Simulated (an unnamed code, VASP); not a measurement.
BaF2: VASP beside the unnamed code

File POSCAR:

```
BaF2
1.0
    0.0000000000      3.0975683700      3.0975683700
    3.0975683700      0.0000000000      3.0975683700
    3.0975683700      3.0975683700      0.0000000000
Ba F
1 2
Direct
    0.0000000000      0.0000000000      0.0000000000
    0.2500000000      0.2500000000      0.2500000000
    0.7500000000      0.7500000000      0.7500000000
```

File INCAR.step1:

```
PREC = Accurate
ENCUT = 580
ISMEAR = -1
SIGMA = 0.02
LREAL = False
LASPH = True
NELM = 120
GGA = PE
ALGO = Normal
EDIFF = 1E-5
LWAVE = True
LCHARG = False
GGA_COMPAT = False
IBRION = 2
EDIFFG = -0.01
NELMIN = 4
NSW = 100
```

File INCAR.step2:

```
PREC = Accurate
ENCUT = 580
EDIFF = 1E-7
ISMEAR = -1
SIGMA = 0.02
LREAL = False
LASPH = True
NELM = 120
ALGO = Normal
ISIF = 2
LWAVE = False
LCHARG = False
METAGGA = R2SCAN
LMIXTAU = True
IBRION = 2
NSW = 50
EDIFFG = -0.01
ISTART = 1
GGA_COMPAT = False
NELMIN = 4
```

KPOINTS

```
regular mesh
0
Gamma
  8 8 8
```

Input for the unnamed code:

```yaml
crystal:
  lattice:
    - [0.0, 3.09756837, 3.09756837]
    - [3.09756837, 0.0, 3.09756837]
    - [3.09756837, 3.09756837, 0.0]
  atoms:
    - { symbol: Ba, position: [0.0, 0.0, 0.0] }
    - { symbol: F, position: [0.25, 0.25, 0.25] }
    - { symbol: F, position: [0.75, 0.75, 0.75] }
  symmetry: { tolerance: 0.0003 }
hamiltonian:
  xc: r2scan
  pseudopotentials: { kind: paw, paw: { folder: soft_1 } }
basis:
  ecutwfc: 500
magnetization:
  spin_polarized: false
scf:
  occupations: { method: fermi_dirac, width: 0.02 }
kpoints:
  mp_grid: { grid: [8, 8, 8], shift: [0, 0, 0] }
  band_path:
    path:
      - [0.0, 0.0, 0.0]
      - [0.5, 0.0, 0.5]
      - [0.625, 0.25, 0.625]
      - [0.375, 0.375, 0.75]
      - [0.0, 0.0, 0.0]
      - [0.5, 0.5, 0.5]
      - [0.5, 0.25, 0.75]
      - [0.5, 0.0, 0.5]
    npoints: 10
output:
  forces: true
  stress: true
  eigenvalues: true
  write_potential: true
  elf: true
  volumetric_format: npy
  dos: { e_range: [-12, 8], de: 0.05 }
relax:
  max_steps: 30
```

Alike in both runs: task relaxation of the atoms; functional r2SCAN; k mesh 8 × 8 × 8; occupations fermi-dirac, width 0.02 eV; no spin polarisation.

|  | VASP | unnamed code |
| --- | --- | --- |
| version | VASP 6.6.1 | unnamed code |
| potentials or method | VASP PAW PBE potentials, release 64 (Ba_sv, F) | PAW plane waves |
| plane-wave cutoff (eV) | 580 | 500 |
| valence electrons in the cell | 24 | 24 |

VASP gave:

- gap on the k mesh at the Fermi level, each at its own relaxed structure (eV): 7.34

Problem. Estimate the unnamed code's values.

Solution. gap on the k mesh at the Fermi level, each at its own relaxed structure (eV): 7.41.

VASP's potentials were made for PBE, not for r2SCAN. The unnamed code's warnings: stress scf threshold loose.

Spin-orbit coupling is off throughout. Noted on VASP's run: the relaxation stopped at its first step, so nothing moved.

Time and hardware:

- unnamed code: 4.7 s of wall time on 2 threads of an Intel Xeon Platinum 8488C (Sapphire Rapids), started by `dft run input.yaml --threads 2 --pin off --max-ram 5632MiB --backend cpu --events-out ev --progress --plain --runs-dir out`.

Each run was timed once on a host shared with other jobs, which can slow it. The unnamed code's time covers its whole relaxation. The unnamed code was a development build.
